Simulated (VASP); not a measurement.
# In2BiP (P3m1) in VASP: further runs

The runs below take In2BiP through single point, relaxation of cell and atoms, with PBE.

All numbers are computed with VASP 6.6.1; they aren't measurements. Logs are shortened: lines on timing, memory, paths and dates and some standing lists are left out, and cuts for length are marked.

## Step 1: The cell of the first run

The structure is trigonal, space group P3m1 (No. 156). Conventional cell: a = 4.503 Å, b = 4.503 Å, c = 7.480 Å, α = 90.00°, β = 90.00°, γ = 120.00°. Within 3.6 Å of In (site symmetry 3m) lie 3 P at 2.69 Å and 1 Bi at 2.96 Å. Within 3.4 Å of In (site symmetry 3m) lie 1 P at 2.60 Å and 3 Bi at 2.87 Å. Bi (site symmetry 3m) has 4 In at 2.87 to 2.96 Å within 3.8 Å. Within 3.4 Å of P (site symmetry 3m) lie 4 In at 2.60 to 2.69 Å.

## Step 2: Single point, PBE

The input, INCAR:

```
ALGO = Normal ; EDIFF = 1E-6
ENCUT = 520 ; GGA = PE
ISIF = 2 ; ISMEAR = 0
LASPH = True ; LCHARG = False
LREAL = False ; LWAVE = False
NBANDS = 31 ; NELM = 100
PREC = Accurate ; SIGMA = 0.1
```

The input, KPOINTS:

```
k-points
0
Gamma
  6 6 4
```

The input, POSCAR:

```
In2BiP
1.0
    4.5028330770      0.0000000000      0.0000000000
   -2.2514165385      3.8995678337      0.0000000000
    0.0000000000      0.0000000000      7.4798739762
In Bi P
2 1 1
Direct
    0.0000000000      0.0000000000      0.4723315450
    0.6666666667      0.3333333333      0.0312562709
    0.0000000000      0.0000000000      0.8681341844
    0.6666666667      0.3333333333      0.3782799997
```

Potentials or basis: VASP PAW PBE potentials, release 64 (In_d, Bi_d, P).

The run is started by

```console
cat potpaw_PBE.64/In_d/POTCAR potpaw_PBE.64/Bi_d/POTCAR potpaw_PBE.64/P/POTCAR > POTCAR
mpirun -np 1 vasp_std > vasp.out
```

OUTCAR:

```text
EDIFF = 1E-6
   ENCUT = 520
   GGA = PE
   ISIF = 2
   ISMEAR = 0
   LASPH = True
   LREAL = False
   NELM = 100
   PREC = Accurate

 ion  position               nearest neighbor table
   1  0.000  0.000  0.472-   4 2.69   4 2.69   4 2.69   3 2.96
   2  0.667  0.333  0.031-   4 2.60   3 2.87   3 2.87   3 2.87
   3  0.000  0.000  0.868-   2 2.87   2 2.87   2 2.87   1 2.96
   4  0.667  0.333  0.378-   2 2.60   1 2.69   1 2.69   1 2.69

  LATTYP: Found a hexagonal cell.
 ALAT       =     4.5028330770
 C/A-ratio  =     1.6611484033

  Lattice vectors:

 A1 = (   4.5028330770,   0.0000000000,   0.0000000000)
 A2 = (  -2.2514165385,   3.8995678337,   0.0000000000)
 A3 = (   0.0000000000,   0.0000000000,   7.4798739762)

Analysis of symmetry for initial positions (statically):
=====================================================================
 Subroutine PRICEL returns:
 Original cell was already a primitive cell.

 Routine SETGRP: Setting up the symmetry group for a
 hexagonal supercell.

 Subroutine GETGRP returns: Found  6 space group operations
 (whereof  6 operations were pure point group operations)
 out of a pool of 24 trial point group operations.

The static configuration has the point symmetry C_3v.

Analysis of symmetry for dynamics (positions and initial velocities):
=====================================================================
 Subroutine PRICEL returns:
 Original cell was already a primitive cell.

 Routine SETGRP: Setting up the symmetry group for a
 hexagonal supercell.

 Subroutine GETGRP returns: Found  6 space group operations
 (whereof  6 operations were pure point group operations)
 out of a pool of 24 trial point group operations.

The dynamic configuration has the point symmetry C_3v.

 Subroutine INISYM returns: Found  6 space group operations
 (whereof  6 operations are pure point group operations),
 and found     1 'primitive' translations

----------------------------------------------------------------------------------------

                                     Primitive cell

  volume of cell :     131.3399

  direct lattice vectors                    reciprocal lattice vectors
     4.502833077  0.000000000  0.000000000     0.222082405  0.128219336  0.000000000
    -2.251416539  3.899567834  0.000000000     0.000000000  0.256438673  0.000000000
[... 87 lines left out ...]
   NELM   =    100;   NELMIN=  2; NELMDL= -5     # of ELM steps
   EDIFF  = 0.1E-05   stopping-criterion for ELM
   LREAL  =      F    real-space projection
   EDIFFG = 0.1E-04   stopping-criterion for IOM
   NSW    =      0    number of steps for IOM
   IBRION =     -1    ionic relax: 0-MD 1-quasi-New 2-CG
   NFREE  =      0    steps in history (QN), initial steepest desc. (CG)
   ISIF   =      2    stress and relaxation
   ISYM   =      2    0-nonsym 1-usesym 2-fastsym
   POTIM  = 0.5000    time-step for ionic-motion
   TEBEG  =    0.0;   TEEND  =   0.0 temperature during run
   PSTRESS=    0.0 pullay stress
   NELECT =      46.0000    total number of electrons
   NUPDOWN=      -1.0000    fix difference up-down
   EMIN   =  10.00;   EMAX   =-10.00  energy-range for DOS
   EFERMI =   0.00;   METHOD = LEGACY
   ISMEAR =     0;   SIGMA  =   0.10  broadening in eV -4-tet -1-fermi 0-gaus
   EFERMI_NEDOS =   21; number of points for ismear=-14 and -15
   IALGO  =     38    algorithm
   IMIX   =      4    mixing-type and parameters
     AMIX     =   0.40;   BMIX     =  1.00
     AMIX_MAG =   1.60;   BMIX_MAG =  1.00
  volume/ion in A,a.u.               =      32.83       221.58
  Fermi-wavevector in a.u.,A,eV,Ry     =   1.153972  2.180691 18.118214  1.331651
  Thomas-Fermi vector in A             =   2.290612
   LORBIT       =      0    0 simple, 1 ext, 2 COOP (PROOUT), +10 PAW based schemes
   GGA     = PE    functional components
   LHFCALC =     F    Hartree Fock is set to
   AEXX    =    0.0000 exact exchange contribution
   IVDW    =     0    specifies the selected vdW correction
   LEPSILON=     F    determine dielectric tensor
   LRPA    =     F    only Hartree local field effects (RPA)
 non-spin polarized calculation
 Gauss-broadening in eV      SIGMA  =   0.10
  energy-cutoff  :      520.00
  volume of cell :      131.34
 maximum number of plane-waves:      3604
 NGX is ok and might be reduce to    36
   NGX = 17   NGY = 17   NGZ = 27

 number of electron      45.9999995 magnetization

 Free energy of the ion-electron system (eV)
  ---------------------------------------------------
  ext. energy  EPLUGINS =         0.00000000
  ---------------------------------------------------
  free energy    TOTEN  =       -14.43280611 eV

  energy without entropy =      -14.42999268  energy(sigma->0) =      -14.43139939

 E-fermi :   5.0147     XC(G=0):  -8.6914

 val. band max:        4.9279327757   @ k =   0.0000   0.0000   0.5000
 cond. band min:       5.0242939843   @ k =   0.0000   0.0000   0.2500
 fundamental gap:      0.0963612086
 Fermi energy:         5.0146731063

 k-point     1 :       0.0000    0.0000    0.0000
  band No.  band energies     occupation
      1     -17.4841      2.00000
      2     -17.4785      2.00000
      3     -17.4785      2.00000
      4     -17.4397      2.00000
      5     -17.4397      2.00000
      6     -10.1911      2.00000
[... 805 lines left out ...]
     30      10.9017      0.00000
     31      11.1099      0.00000

------------------------ aborting loop because EDIFF is reached ----------------------------------------

  FORCE on cell =-STRESS in cart. coord.  units (eV):
  Direction    XX          YY          ZZ          XY          YZ          ZX
  --------------------------------------------------------------------------------------
  -------------------------------------------------------------------------------------
  Total       -0.0172576     -0.0172576      0.0071124     -0.0000000      0.0000000      0.0000000
  in kB       -0.2105207     -0.2105207      0.0867624     -0.0000000      0.0000000      0.0000000
  external PRESSURE =      -0.1114264 kB  Pullay stress =       0.0000000 kB

 VOLUME and BASIS-vectors are now :
 -----------------------------------------------------------------------------
  energy-cutoff  :      520.00
  volume of cell :      131.34
      direct lattice vectors                 reciprocal lattice vectors
     4.502833077  0.000000000  0.000000000     0.222082405  0.128219336  0.000000000
    -2.251416539  3.899567834  0.000000000     0.000000000  0.256438673  0.000000000
     0.000000000  0.000000000  7.479873976     0.000000000  0.000000000  0.133692092

 POSITION                                       TOTAL-FORCE (eV/Angst)
 -----------------------------------------------------------------------------------
      0.00000      0.00000      3.53298         0.000000     -0.000000     -0.027714
      2.25142      1.29986      0.23379        -0.000000      0.000000      0.006315
      0.00000      0.00000      6.49353        -0.000000      0.000000      0.016349
      2.25142      1.29986      2.82949        -0.000000     -0.000000      0.005050
 -----------------------------------------------------------------------------------
    total drift:                               -0.000000      0.000000      0.000110

  FREE ENERGIE OF THE ION-ELECTRON SYSTEM (eV)
  ---------------------------------------------------
  free  energy   TOTEN  =       -14.4328061054 eV

  energy  without entropy=      -14.4299926750  energy(sigma->0) =      -14.43139939
```

OSZICAR:

```text
N       E                     dE             d eps       ncg     rms          rms(c)
DAV:   1     0.446992154587E+03    0.44699E+03   -0.22263E+04  1488   0.173E+03
DAV:   2     0.330555359865E+02   -0.41394E+03   -0.40210E+03  1488   0.457E+02
DAV:   3    -0.127191249816E+02   -0.45775E+02   -0.45097E+02  1859   0.171E+02
DAV:   4    -0.147955673704E+02   -0.20764E+01   -0.20718E+01  1790   0.393E+01
DAV:   5    -0.149059776318E+02   -0.11041E+00   -0.11040E+00  2478   0.825E+00    0.567E+00
DAV:   6    -0.144517513677E+02    0.45423E+00   -0.91281E-01  1962   0.991E+00    0.316E+00
DAV:   7    -0.144320383231E+02    0.19713E-01   -0.37065E-01  2241   0.377E+00    0.125E+00
DAV:   8    -0.144303260865E+02    0.17122E-02   -0.38219E-02  2092   0.172E+00    0.483E-01
DAV:   9    -0.144319804872E+02   -0.16544E-02   -0.81638E-03  1989   0.640E-01    0.167E-01
DAV:  10    -0.144323739119E+02   -0.39342E-03   -0.86151E-04  2096   0.212E-01    0.125E-01
DAV:  11    -0.144327643103E+02   -0.39040E-03   -0.48960E-04  1738   0.116E-01    0.300E-02
DAV:  12    -0.144327925697E+02   -0.28259E-04   -0.68954E-05  2209   0.542E-02    0.275E-02
DAV:  13    -0.144328042753E+02   -0.11706E-04   -0.23761E-05  1495   0.210E-02    0.632E-03
DAV:  14    -0.144328058493E+02   -0.15741E-05   -0.27768E-06  1490   0.108E-02    0.379E-03
DAV:  15    -0.144328061054E+02   -0.25610E-06   -0.49089E-07  1156   0.450E-03
   1 F= -.14432806E+02 E0= -.14431399E+02  d E =-.281343E-02
```

stdout:

```text
POSCAR found type information on POSCAR InBiP
 POSCAR found :  3 types and       4 ions
 scaLAPACK will be used
 LDA part: xc-table for (Slater+PW92), standard interpolation
 POSCAR, INCAR and KPOINTS ok, starting setup
 FFT: planning ... GRIDC
 FFT: planning ... GRID_SOFT
 FFT: planning ... GRID
 WAVECAR not read
 entering main loop
```

Wall time 38 s (1 thread of Intel Xeon 6975P-C (Granite Rapids), shared host); peak memory 0.3 GiB.

What came out:

| Item | Value |
| --- | --- |
| Free energy | -14.4328 eV |
| Pressure | 0.0 GPa |
| Largest force | 0.028 eV/Å |
| Band gap on the k mesh | zero (band 23 reaches 5.12 eV, above the bottom of band 24 at 4.93 eV) |

Forces on the atoms (eV/Å):
```
In   0.000  0.000 -0.028
In   0.000  0.000  0.006
Bi   0.000  0.000  0.016
P    0.000  0.000  0.005
```

Caveat: spin-orbit coupling is left out, which moves the levels of the heavy elements.

## Step 3: Relaxation of cell and atoms, PBE

This run uses another cell than the first one, of 30.72 Å³/atom, 0.935 times its volume.

The input, INCAR:

```
SYSTEM = In2BiP
PREC = Accurate ; ENCUT = 600
EDIFF = 1E-6 ; ISMEAR = 0
SIGMA = 0.1 ; LREAL = .False.
LASPH = .True. ; NELM = 100
ALGO = Normal ; ISIF = 3
LWAVE = .False. ; LCHARG = .False.
GGA = PE ; IBRION = 2
NSW = 100 ; EDIFFG = -0.05
```

The input, KPOINTS:

```
Automatic mesh
0
Gamma
  6 6 4
  0 0 0
```

The input, POSCAR:

```
In2BiP
1.0
    4.4217544927      0.0000000000      0.0000000000
   -2.2108772463      3.8293517199      0.0000000000
    0.0000000000      0.0000000000      7.2562269425
In Bi P
2 1 1
Direct
    0.0000000000      0.0000000000      0.5001962500
    0.6666666667      0.3333333333      0.0001962500
    0.0000000000      0.0000000000      0.8748047500
    0.6666666667      0.3333333333      0.3748047500
```

Potentials or basis: VASP PAW PBE potentials, release 64 (In_d, Bi_d, P).

The run is started by

```console
cat potpaw_PBE.64/In_d/POTCAR potpaw_PBE.64/Bi_d/POTCAR potpaw_PBE.64/P/POTCAR > POTCAR
mpirun -np 1 vasp_std > vasp.out
```

Run time: 4.4 min. Hardware: 1 thread of Intel Xeon 6975P-C (Granite Rapids), shared host; peak memory 0.33 GiB.

It converged, with:

| Property | Result |
| --- | --- |
| Free energy | -14.4315 eV |
| Relaxed volume | 32.92 Å³/atom |
| Relaxed cell | a = 4.509 Å, b = 4.509 Å, c = 7.480 Å, α = 90.00°, β = 90.00°, γ = 120.00° |
| Space group after relaxing (to 0.05 Å) | P3m1 (No. 156) |
| Energy gained by relaxing | 128.8 meV/atom |
| Ionic steps | 10 |
| Pressure after relaxing | -0.1 GPa |
| Largest force after relaxing | 0.039 eV/Å |
| Band gap on the k mesh | zero (band 23 reaches 5.08 eV, above the bottom of band 24 at 4.91 eV) |

Forces on the atoms (eV/Å):
```
In   0.000  0.000  0.029
In   0.000  0.000 -0.039
Bi   0.000  0.000 -0.008
P    0.000  0.000  0.018
```

Stress tensor (GPa, compression positive):
```
-0.13  0.00  0.00
 0.00 -0.13  0.00
 0.00  0.00 -0.05
```

Step by step:
| step | energy change (eV) | largest force (eV/Å) | pressure (GPa) | volume (Å³) |
| --- | --- | --- | --- | --- |
| 1 | 0.0000 | 1.9697 | 4.62 | 122.87 |
| 2 | -0.3604 | 0.8732 | -1.67 | 139.29 |
| 3 | -0.3612 | 0.9215 | -1.42 | 138.32 |
| 4 | -0.4572 | 0.5356 | -0.71 | 134.90 |
| 5 | -0.4939 | 0.4400 | 0.35 | 131.14 |
| 6 | -0.4943 | 0.4011 | 0.23 | 131.51 |
| 7 | -0.5116 | 0.2154 | 0.02 | 131.62 |
| 8 | -0.5121 | 0.2157 | 0.00 | 131.64 |
| 9 | -0.5150 | 0.0680 | -0.08 | 131.67 |
| 10 | -0.5152 | 0.0389 | -0.10 | 131.69 |

Final structure:
```yaml
crystal:
  lattice:
    - [4.50863, 0.00000, 0.00000]
    - [-2.25431, 3.90459, 0.00000]
    - [0.00000, 0.00000, 7.48037]
  atoms:
    - { symbol: In, position: [0.00000, 0.00000, 0.47116] }
    - { symbol: In, position: [0.66667, 0.33333, 0.03189] }
    - { symbol: Bi, position: [0.00000, 0.00000, 0.86859] }
    - { symbol: P, position: [0.66667, 0.33333, 0.37836] }
```

Levels at points of the mesh, in eV from the Fermi level:
```
           k point  band 20  band 21  band 22  band 23  band 24  band 25  band 26  band 27
(0.00, 0.00, 0.00)    -1.93    -1.66    -0.88     0.09     0.11     0.11     2.72     2.72
(0.50, 0.00, 0.00)    -3.61    -2.88    -2.29    -1.05     0.56     1.26     2.84     3.66
(0.00, 0.00, 0.50)    -1.85    -1.85    -0.48    -0.08    -0.08     1.17     3.08     3.08
(0.50, 0.00, 0.50)    -2.74    -2.55    -1.91    -1.35     0.26     0.70     1.87     2.73
```

Caveat: spin-orbit coupling is left out, which moves the levels of the heavy elements; the relaxation stopped at a loose force limit of 0.05 eV/Å, so its end isn't a converged minimum.
